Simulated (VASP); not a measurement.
Wanted: the native input for a VASP 6.6.1 run.

```yaml
Task: relaxation of shape and atoms at fixed volume
Functional: PBEsol
Potentials_or_basis: VASP PAW PBE potentials, release 64 (Cm, Cr_pv, Ge_d)
Cutoff: 600 eV
k_mesh: 8 × 8 × 8
Occupations: gaussian, width 0.05 eV
Spin: collinear spin, ferrimagnetic start
Starting_moments: "[7.31, -3.06, 0.0] μB"
Dipole_correction: no
Further_INCAR_settings: ALGO = Normal; EDIFF = 1e-06; IBRION = 2; EDIFFG = -0.01; NSW = 60; ISIF = 4
```

The structure of CmCrGe lies in POSCAR:

```
CmCrGe
1.0
    4.2909734676      0.0000000001      0.0000000000
   -2.1454867339      3.7160920299      0.0000000000
    0.0000000000      0.0000000000      3.7328089811
Cm Cr Ge
1 1 1
Direct
    0.0000000000      0.0000000000      0.0000000000
    0.6666666667      0.3333333333      0.5000000000
    0.3333333333      0.6666666667      0.5000000000
```

These files were run (other wordings do the same):

INCAR

```
SYSTEM = CmCrGe
PREC = Accurate
ENCUT = 600
EDIFF = 1E-6
ISMEAR = 0
SIGMA = 0.05
LREAL = .FALSE.
LASPH = .TRUE.
NELM = 150
ALGO = Normal
ISIF = 4
LWAVE = .FALSE.
LCHARG = .FALSE.
ISPIN = 2
MAGMOM = 7.31 -3.06 0
LORBIT = 11
LMAXMIX = 6
GGA = PS
IBRION = 2
NSW = 60
EDIFFG = -0.01
```

KPOINTS

```
regular mesh
0
G
  8 8 8
  0 0 0
```

Potentials or basis: VASP PAW PBE potentials, release 64 (Cm, Cr_pv, Ge_d).

Launch:

```console
$ cat potpaw_PBE.64/Cm/POTCAR potpaw_PBE.64/Cr_pv/POTCAR potpaw_PBE.64/Ge_d/POTCAR > POTCAR
$ mpirun -np 1 vasp_std > vasp.out
```

It gave:

* Energy gained by relaxing: 2.2 meV/atom
* Ionic steps: 4
* Pressure after relaxing: -7.3 GPa
* Net moment: -2.86 μB per cell
* Site moments: Cm -0.07; Cr -2.67; Ge +0.09 μB
* Valence electrons inside the program's atomic spheres: Cm 16.30; Cr 10.72; Ge 12.46

Caveat: the magnetic or orbital state may not be the lowest; the PAW data sets were made with another functional, which shifts forces and pressure a little.

Wall time 22 min on 1 thread of Intel(R) Xeon(R) Platinum 8488C (Sapphire Rapids) (shared host), peak memory 0.38 GiB.
